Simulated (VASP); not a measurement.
# SiGe3 (P1) in VASP: single point with PBEsol

Aim: the single point of SiGe3 with PBEsol.

Everything below comes from runs of VASP 6.6.1. Logs are shortened: lines on timing, memory, paths and dates and some standing lists are left out, and cuts for length are marked.

## (1) The cell of the first run

The typed cell holds 16 atoms: a = 7.940 Å, b = 7.940 Å, c = 5.594 Å, α = 90.00°, β = 90.00°, γ = 90.00°.

## (2) Single point, PBEsol

The input, INCAR:

```
SYSTEM = SiGe3
PREC = Accurate
ENCUT = 520
EDIFF = 1E-6
ISMEAR = -1
SIGMA = 0.052
LREAL = Auto
LASPH = .TRUE.
NELM = 60
ALGO = Normal
ISIF = 2
LWAVE = .FALSE.
LCHARG = .FALSE.
GGA = PS
NBANDS = 106
```

The input, KPOINTS:

```
regular mesh
0
G
  2 2 2
  0 0 0
```

The input, POSCAR:

```
SiGe3
1.0
    7.9398154072      0.0000000000      0.0000000000
    0.0000000000      7.9398154072      0.0000000000
    0.0000000000      0.0000000000      5.5939547077
Si Ge
4 12
Direct
   -0.0037192300     -0.0180353059     -0.0300797931
    0.0034548662      0.4874615846     -0.0102113805
    0.4890879449     -0.0077281394      0.0097228174
    0.5023880022      0.4923950746     -0.0231090537
    0.0062213033      0.2445497660      0.2572452004
    0.2532658377      0.2487309715      0.5198254459
    0.2520786564     -0.0066145115      0.7551189133
   -0.0043273046      0.7432496472      0.2302784108
    0.2460469041      0.7510065026      0.4905055803
    0.2521494389      0.5092735527      0.7506229885
    0.5036564196      0.2581678408      0.2495170363
    0.7559348287      0.2441274640      0.5197249803
    0.7275030594      0.0042359927      0.7547065038
    0.5022969421      0.7448120261      0.2328733549
    0.7587610909      0.7604237240      0.5014490010
    0.7498112607      0.5157884397      0.7588890547
```

Potentials or basis: VASP PAW PBE potentials, release 64 (Si, Ge_d).

Command:

```sh
$ cat potpaw_PBE.64/Si/POTCAR potpaw_PBE.64/Ge_d/POTCAR > POTCAR
$ mpirun -np 1 vasp_std > vasp.out
```

OUTCAR:

```text
SYSTEM = SiGe3
   PREC = Accurate
   ENCUT = 520
   EDIFF = 1E-6
   ISMEAR = -1
   LREAL = Auto
   LASPH = .TRUE.
   NELM = 60
   ISIF = 2
   GGA = PS

 ion  position               nearest neighbor table
   1  0.996  0.982  0.970-   7 2.36   8 2.39  13 2.46   5 2.63
   2  0.003  0.487  0.990-  10 2.39  16 2.40   8 2.44   5 2.44
   3  0.489  0.992  0.010-  14 2.33   7 2.36  13 2.37  11 2.50
   4  0.502  0.492  0.977-  16 2.32  10 2.36  11 2.41  14 2.46
   5  0.006  0.245  0.257-   2 2.44   6 2.45  12 2.47   1 2.63
   6  0.253  0.249  0.520-   7 2.42  10 2.44   5 2.45  11 2.50
[... 8 lines left out ...]
  15  0.759  0.760  0.501-  13 2.41  16 2.42   8 2.42  14 2.53
  16  0.750  0.516  0.759-   4 2.32   2 2.40  15 2.42  12 2.54

  LATTYP: Found a simple tetragonal cell.
 ALAT       =     7.9398154072
 C/A-ratio  =     0.7045446803

  Lattice vectors:

 A1 = (   7.9398154072,   0.0000000000,   0.0000000000)
 A2 = (   0.0000000000,   7.9398154072,   0.0000000000)
 A3 = (   0.0000000000,   0.0000000000,   5.5939547077)

Analysis of symmetry for initial positions (statically):
=====================================================================
 Subroutine PRICEL returns:
 Original cell was already a primitive cell.

 Routine SETGRP: Setting up the symmetry group for a
 simple tetragonal supercell.

 Subroutine GETGRP returns: Found  1 space group operations
 (whereof  1 operations were pure point group operations)
 out of a pool of 16 trial point group operations.

The static configuration has the point symmetry C_1 .

Analysis of symmetry for dynamics (positions and initial velocities):
=====================================================================
 Subroutine PRICEL returns:
 Original cell was already a primitive cell.

 Routine SETGRP: Setting up the symmetry group for a
 simple tetragonal supercell.

 Subroutine GETGRP returns: Found  1 space group operations
 (whereof  1 operations were pure point group operations)
 out of a pool of 16 trial point group operations.

The dynamic configuration has the point symmetry C_1 .

 Subroutine INISYM returns: Found  1 space group operations
 (whereof  1 operations are pure point group operations),
 and found     1 'primitive' translations

----------------------------------------------------------------------------------------

[... 105 lines left out ...]
   EDIFFG = 0.1E-04   stopping-criterion for IOM
   NSW    =      0    number of steps for IOM
   IBRION =     -1    ionic relax: 0-MD 1-quasi-New 2-CG
   NFREE  =      0    steps in history (QN), initial steepest desc. (CG)
   ISIF   =      2    stress and relaxation
   ISYM   =      2    0-nonsym 1-usesym 2-fastsym
   POTIM  = 0.5000    time-step for ionic-motion
   TEBEG  =    0.0;   TEEND  =   0.0 temperature during run
   PSTRESS=    0.0 pullay stress
   NELECT =     184.0000    total number of electrons
   NUPDOWN=      -1.0000    fix difference up-down
   EMIN   =  10.00;   EMAX   =-10.00  energy-range for DOS
   EFERMI =   0.00;   METHOD = LEGACY
   ISMEAR =    -1;   SIGMA  =   0.05  broadening in eV -4-tet -1-fermi 0-gaus
   EFERMI_NEDOS =   21; number of points for ismear=-14 and -15
   IALGO  =     38    algorithm
   IMIX   =      4    mixing-type and parameters
     AMIX     =   0.40;   BMIX     =  1.00
     AMIX_MAG =   1.60;   BMIX_MAG =  1.00
  volume/ion in A,a.u.               =      22.04       148.74
  Fermi-wavevector in a.u.,A,eV,Ry     =   1.317956  2.490575 23.633422  1.737008
  Thomas-Fermi vector in A             =   2.447960
   LORBIT       =      0    0 simple, 1 ext, 2 COOP (PROOUT), +10 PAW based schemes
   GGA     = PS    functional components
   LHFCALC =     F    Hartree Fock is set to
   AEXX    =    0.0000 exact exchange contribution
   IVDW    =     0    specifies the selected vdW correction
   LEPSILON=     F    determine dielectric tensor
   LRPA    =     F    only Hartree local field effects (RPA)
 non-spin polarized calculation
  energy-cutoff  :      520.00
  volume of cell :      352.65
 maximum number of plane-waves:      9512
 NGX is ok and might be reduce to    60
   NGX = 29   NGY = 29   NGZ = 21

 number of electron     184.0000027 magnetization

 Free energy of the ion-electron system (eV)
  ---------------------------------------------------
  ext. energy  EPLUGINS =         0.00000000
  ---------------------------------------------------
  free energy    TOTEN  =       -80.61379808 eV

  energy without entropy =      -80.58641591  energy(sigma->0) =      -80.60010700

 E-fermi :   5.2016     XC(G=0):  -9.9922

 val. band max:        5.1724295529   @ k =   0.0000   0.0000   0.5000
 cond. band min:       5.2781468313   @ k =   0.0000   0.0000   0.0000
 fundamental gap:      0.1057172784
 Fermi energy:         5.2016273183

 k-point     1 :       0.0000    0.0000    0.0000
  band No.  band energies     occupation
      1     -19.7075      2.00000
      2     -19.6627      2.00000
      3     -19.6492      2.00000
      4     -19.6289      2.00000
      5     -19.6229      2.00000
      6     -19.6116      2.00000
[... 845 lines left out ...]
    103       9.4711      0.00000
    104       9.5227      0.00000
 [bands above 104 left out]

------------------------ aborting loop because EDIFF is reached ----------------------------------------

  FORCE on cell =-STRESS in cart. coord.  units (eV):
  Direction    XX          YY          ZZ          XY          YZ          ZX
  --------------------------------------------------------------------------------------
  -------------------------------------------------------------------------------------
  Total        2.4390266      1.7158531     -1.8498039     -0.0491569     -3.8750877     -1.4608673
  in kB       11.0812144      7.7956246     -8.4042025     -0.2233341    -17.6056622     -6.6371492
  external PRESSURE =       3.4908788 kB  Pullay stress =       0.0000000 kB

 VOLUME and BASIS-vectors are now :
 -----------------------------------------------------------------------------
  energy-cutoff  :      520.00
  volume of cell :      352.65
      direct lattice vectors                 reciprocal lattice vectors
     7.939815407  0.000000000  0.000000000     0.125947512  0.000000000  0.000000000
     0.000000000  7.939815407  0.000000000     0.000000000  0.125947512  0.000000000
     0.000000000  0.000000000  5.593954708     0.000000000  0.000000000  0.178764408

 POSITION                                       TOTAL-FORCE (eV/Angst)
 -----------------------------------------------------------------------------------
      7.91029      7.79662      5.42569        -0.519597      0.924503      0.987719
      0.02743      3.87035      5.53683        -0.196645      0.182111      0.696708
      3.88327      7.87846      0.05439         0.188437      0.845298      0.196700
      3.98887      3.90953      5.46468        -0.255336      0.457565      1.025811
      0.04940      1.94168      1.43902        -0.174272     -0.730902     -0.670779
      2.01088      1.97488      2.90788         0.258098      0.185807     -0.776714
[... 8 lines left out ...]
      6.02442      6.03762      2.80508        -0.706677     -0.302950     -0.681526
      5.95336      4.09527      4.24519         0.614315     -0.816525     -0.489610
 -----------------------------------------------------------------------------------
    total drift:                                0.007219      0.004303      0.003808

  FREE ENERGIE OF THE ION-ELECTRON SYSTEM (eV)
  ---------------------------------------------------
  free  energy   TOTEN  =       -80.6137980793 eV

  energy  without entropy=      -80.5864159126  energy(sigma->0) =      -80.60010700
```

Run time: 16 min. Hardware: 1 thread of Intel Xeon 8259CL, shared host; peak memory 0.48 GiB.

What came out:

```
Free energy            : -80.6138 eV
Pressure               : 0.3 GPa
Largest force          : 1.846 eV/Å
Band gap on the k mesh : zero (bands 92 and 93 overlap by 0.11 eV)
```

Forces on the atoms (eV/Å):
```
Si  -0.520  0.925  0.988
Si  -0.197  0.182  0.697
Si   0.188  0.845  0.197
Si  -0.255  0.458  1.026
Ge  -0.174 -0.731 -0.671
Ge   0.258  0.186 -0.777
Ge  -0.231  0.102 -0.131
Ge   0.365 -0.109  0.015
Ge   0.333  0.013 -0.633
Ge  -0.304 -0.303  0.031
Ge   0.000 -0.692  0.122
Ge  -0.170  1.464 -1.113
Ge   0.706 -0.549  0.738
Ge   0.091 -0.670  0.681
Ge  -0.707 -0.303 -0.682
Ge   0.614 -0.817 -0.490
```

Caveat: the k points lie up to 0.56 Å⁻¹ apart; the atoms stand as in a frame of molecular dynamics; semilocal functionals underestimate gaps, and a narrow one can read as zero; the PAW data sets were made with another functional, which shifts forces and pressure a little.

The gap in the log of VASP goes by the Fermi energy; the results here count the filled bands.